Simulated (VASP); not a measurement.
Write the native input for VASP 6.6.1 that does the following.

* Task: relaxation of the atoms
* Functional: LDA
* Potentials or basis: VASP PAW LDA potentials, release 64 (Mg, O)
* Cutoff: 520 eV
* k mesh: 10 × 10 × 1
* Occupations: fermi-dirac, width 0.02 eV
* Spin: no spin polarisation
* Dipole correction: yes
* Further INCAR settings: ALGO = Normal; EDIFF = 1e-06; IBRION = 2; EDIFFG = -0.01; NSW = 32

The structure of MgO lies in POSCAR:

```
MgO
1.0
    2.9410256062      0.0000000000      0.0000000000
    0.0000000000      2.9410256062      0.0000000000
    0.0000000000      0.0000000000     20.1592000000
Mg O
3 3
Direct
    0.2500000000      0.2500000000      0.3977374705
    0.7500000000      0.7500000000      0.5000000009
    0.2500000000      0.2500000000      0.6022625296
    0.7500000000      0.7500000000      0.3958008403
    0.2500000000      0.2500000000      0.4999999986
    0.7500000000      0.7500000000      0.6041991602
```

The input as run:

INCAR

```
ALGO = Normal ; DIPOL = 0.5 0.5 0.500
EDIFF = 1E-6 ; EDIFFG = -0.01
ENCUT = 520 ; GGA = CA
IBRION = 2 ; IDIPOL = 3
ISIF = 2 ; ISMEAR = -1
LASPH = T ; LCHARG = F
LDIPOL = T ; LREAL = F
LWAVE = F ; NELM = 60
NSW = 32 ; PREC = Accurate
SIGMA = 0.02
```

KPOINTS

```
k-points
0
Gamma
  10 10 1
```

Potentials or basis: VASP PAW LDA potentials, release 64 (Mg, O).

Command:

```sh
$ cat potpaw_LDA.64/Mg/POTCAR potpaw_LDA.64/O/POTCAR > POTCAR
$ mpirun -np 1 vasp_std > vasp.out
```

Results of the run:

```yaml
Energy_gained_by_relaxing: 0.1 meV/atom
Ionic_steps: 5
Largest_force_after_relaxing: 0.006 eV/Å
Band_gap_on_the_k_mesh: 3.65 eV
```

Wall time 2.6 min on 1 thread of Intel(R) Xeon(R) Platinum 8375C CPU @ 2.90GHz (Ice Lake) (shared host), peak memory 0.25 GiB.
